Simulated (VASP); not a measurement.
A run of VASP 6.6.1 is set up as follows.

File INCAR:

```
AGGAC = 1.0
AGGAX = 1.0
ALDAC = 0.0
ALDAX = 1.0
ALGO = Normal
EDIFF = 1E-6
ENCUT = 600
GGA = B5
GGA_COMPAT = F
ISIF = 2
ISMEAR = 0
ISYM = 0
LASPH = T
LCHARG = F
LREAL = F
LWAVE = F
NBANDS = 24
NELM = 120
PREC = Accurate
SIGMA = 0.1
```

File KPOINTS:

```
k-points
0
Gamma
  2 2 1
```

The input POSCAR:

```
Ca2MgN2
1.0
    3.1055337007     -1.7987363718      0.0000000000
    3.1055337007      1.7987363718      0.0000000000
   -0.0119057446      0.0000000000      8.2309665291
Ca Mg N
2 1 2
Direct
    0.6662775000      0.6662775000      0.2755630000
    0.3337225000      0.3337225000      0.7244370000
    0.0000000000      0.0000000000      0.0000000000
    0.6677860000      0.6677860000      0.8416470000
    0.3322140000      0.3322140000      0.1583530000
```

Potentials or basis: VASP PAW PBE potentials, release 64 (Ca_sv, Mg, N).

The run is started by

```console
$ cat potpaw_PBE.64/Ca_sv/POTCAR potpaw_PBE.64/Mg/POTCAR potpaw_PBE.64/N/POTCAR > POTCAR
$ mpirun -np 1 vasp_std > vasp.out
```

**Question.** Estimate the pressure.

**Answer.** 0.6 GPa.

**Question.** What does it give for the largest force?

**Answer.** 0.199 eV/Å.

**Question.** Predict the band gap on the k mesh.

**Answer.** Zero (bands 16 and 17 overlap by 0.39 eV).

Stress tensor (GPa, compression positive):
```
-0.23  0.00 -0.08
 0.00 -0.21  0.00
-0.08  0.00  2.20
```

Caveat: the k points lie up to 1.01 Å⁻¹ apart, too coarse for converged energies, forces and pressures; semilocal functionals underestimate gaps, and a narrow one can read as zero; the PAW data sets were made with another functional, which shifts forces and pressure a little.

Timing: the BLYP single point behind this (5 atoms in its input) took 52 s (wall time) on one MPI rank of Intel Xeon Platinum 8259CL (Skylake/Cascade Lake). The host was shared, so the time is rough.
